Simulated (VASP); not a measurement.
Wanted: the native input for a VASP 6.6.1 run.

```yaml
Task: single point
Functional: PBE
Potentials_or_basis: VASP PAW PBE potentials, release 64 (K_sv, Mg, F)
Cutoff: 600 eV
k_mesh: 6 × 6 × 6
Occupations: gaussian, width 0.01 eV
Spin: no spin polarisation
Dipole_correction: no
Further_INCAR_settings: ALGO = Normal; EDIFF = 1e-06; NBANDS = 24
```

The structure of KMgF3 lies in POSCAR:

```
KMgF3
1.0
    4.0541638622      0.0000000000      0.0000000000
    0.0000000000      4.0541638622      0.0000000000
    0.0000000000      0.0000000000      4.0541638622
K Mg F
1 1 3
Direct
    0.5000000000      0.5000000000      0.5000000000
    0.0000000000      0.0000000000      0.0000000000
    0.5000000000      0.0000000000      0.0000000000
    0.0000000000      0.0000000000      0.5000000000
    0.0000000000      0.5000000000      0.0000000000
```

These files were run (other wordings do the same):

INCAR

```
SYSTEM = KMgF3
ALGO = Normal
EDIFF = 1E-6
ENCUT = 600
GGA = PE
GGA_COMPAT = .FALSE.
ISIF = 2
ISMEAR = 0
LASPH = .TRUE.
LCHARG = .TRUE.
LELF = .TRUE.
LREAL = .FALSE.
LVHAR = .TRUE.
LWAVE = .FALSE.
NBANDS = 24
NELM = 120
PREC = Accurate
SIGMA = 0.01
```

KPOINTS

```
k-points
0
G
  6 6 6
  0 0 0
```

Potentials or basis: VASP PAW PBE potentials, release 64 (K_sv, Mg, F).

Launch:

```bash
$ cat potpaw_PBE.64/K_sv/POTCAR potpaw_PBE.64/Mg/POTCAR potpaw_PBE.64/F/POTCAR > POTCAR
$ mpirun -np 1 vasp_std > vasp.out
```

It gave:

| Quantity | Value |
| --- | --- |
| Pressure | -0.5 GPa |
| Band gap on the k mesh | 6.93 eV (least direct gap 7.25 eV) |

It took 36 s on 1 thread of Intel Xeon 8481C, on a shared host, peak memory 0.2 GiB.
